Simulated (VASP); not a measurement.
Input of a VASP 6.6.1 run:

Contents of POSCAR:

```
GaN
1.0
    0.0000000000      2.2535006075      2.2535006075
    2.2535006075      0.0000000000      2.2535006075
    2.2535006075      2.2535006075      0.0000000000
Ga N
1 1
Direct
    0.0000000000      0.0000000000      0.0000000000
    0.2500000000      0.2500000000      0.2500000000
```

Contents of INCAR.step1:

```
ALGO = Normal
EDIFF = 1E-4
ENCUT = 600
GGA = PE
ISMEAR = -1
LASPH = True
LCHARG = False
LREAL = False
LWAVE = True
NELM = 80
PREC = Accurate
SIGMA = 0.05
```

Contents of INCAR.step2:

```
ALGO = Normal
EDIFF = 1E-6
EDIFFG = -0.002
ENCUT = 600
IBRION = 2
ISIF = 3
ISMEAR = -1
ISTART = 1
LASPH = True
LCHARG = False
LMIXTAU = True
LREAL = False
LWAVE = False
METAGGA = R2SCAN
NELM = 80
NSW = 100
PREC = Accurate
SIGMA = 0.05
```

The input KPOINTS:

```
k-points
0
Gamma
  18 18 18
```

Potentials or basis: VASP PAW PBE potentials, release 64 (Ga_d, N).

Command:

```console
$ cat potpaw_PBE.64/Ga_d/POTCAR potpaw_PBE.64/N/POTCAR > POTCAR
$ cp INCAR.step1 INCAR
$ mpirun -np 1 vasp_std > vasp.out
$ cp INCAR.step2 INCAR
$ mpirun -np 1 vasp_std > vasp.out
```

Q: What does it give for the band gap on the k mesh?

A: 2.12 eV.

Final structure:
```cif
data_structure
_symmetry_space_group_name_H-M 'P 1'
_symmetry_Int_Tables_number 1
_cell_length_a 3.1869
_cell_length_b 3.1869
_cell_length_c 3.1869
_cell_angle_alpha 60.000
_cell_angle_beta 60.000
_cell_angle_gamma 60.000
_cell_volume 22.89
loop_
_atom_site_label
_atom_site_type_symbol
_atom_site_fract_x
_atom_site_fract_y
_atom_site_fract_z
_atom_site_occupancy
Ga1 Ga 0.00000 0.00000 0.00000 1
N1 N 0.25000 0.25000 0.25000 1
```

Caveat: the relaxation stopped at its first step, so nothing moved. A k mesh can miss the band edges.

Cost: the r2SCAN cell relaxation behind this (2 atoms in its input) took 4.1 min of wall time on one MPI rank of Intel Xeon Platinum 8488C (Sapphire Rapids). The host was shared with other jobs, which can slow a run.
